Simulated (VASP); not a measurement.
Crystal: GaMo.

```
Ga Mo
1.0
     3.10931    0.00000    0.00000
    -1.55466    2.69274    0.00000
     0.00000    0.00000    5.03861
Ga Mo
1 1
Cartesian
  0.0000 1.7952 0.0000
  0.0000 0.0000 2.5193
```

The cell was generated, and may not be a known phase.

| Quantity | Value |
| --- | --- |
| Program | VASP 6.6.1 |
| Task | relaxation of cell and atoms |
| Functional | PBE |
| Potentials or basis | VASP PAW PBE potentials, release 64 (Ga_d, Mo_sv) |
| Cutoff | 600 eV |
| k mesh | 7 × 7 × 4 |
| Occupations | gaussian, width 0.2 eV |
| Spin | no spin polarisation |

At the start: pressure -25.8 GPa; volume 21.09 Å³/atom.

Where does the relaxation end?

Over 9 steps the energy falls by 604.1 meV/atom and the volume is 15.68 Å³/atom (-25.7 %); space group P-6m2 (No. 187, to 0.1 Å) before and after.

The path:
```csv
step,energy change (eV),largest force (eV/Å),pressure (GPa),volume (Å³)
1,0.0000,0.0000,-25.82,42.19
2,0.0202,0.0000,72.65,24.63
3,-1.1880,0.0000,-1.86,31.69
4,-1.1907,0.0000,-0.28,31.40
5,-1.1910,0.0000,0.83,31.21
6,-1.2075,0.0000,1.03,31.18
7,-1.2077,0.0000,0.98,31.18
8,-1.2074,0.0000,-1.20,31.57
9,-1.2082,0.0000,0.02,31.35
```

Final structure:
```yaml
crystal:
  lattice:
    - [2.86877, 0.00000, 0.00000]
    - [-1.43439, 2.48443, 0.00000]
    - [0.00000, 0.00000, 4.39904]
  atoms:
    - { symbol: Ga, position: [0.33333, 0.66667, 0.00000] }
    - { symbol: Mo, position: [0.00000, 0.00000, 0.50000] }
```

Caveat: the volume moved by over 15 % at a fixed basis, so the end points are rough.

Cost: the PBE cell relaxation behind this (2 atoms in its input) took 60 s of wall time on one MPI rank of Intel Xeon 8481C. Launch command: `mpirun -np 1 vasp_std > vasp.out`. The host was shared with other jobs, which can slow a run.
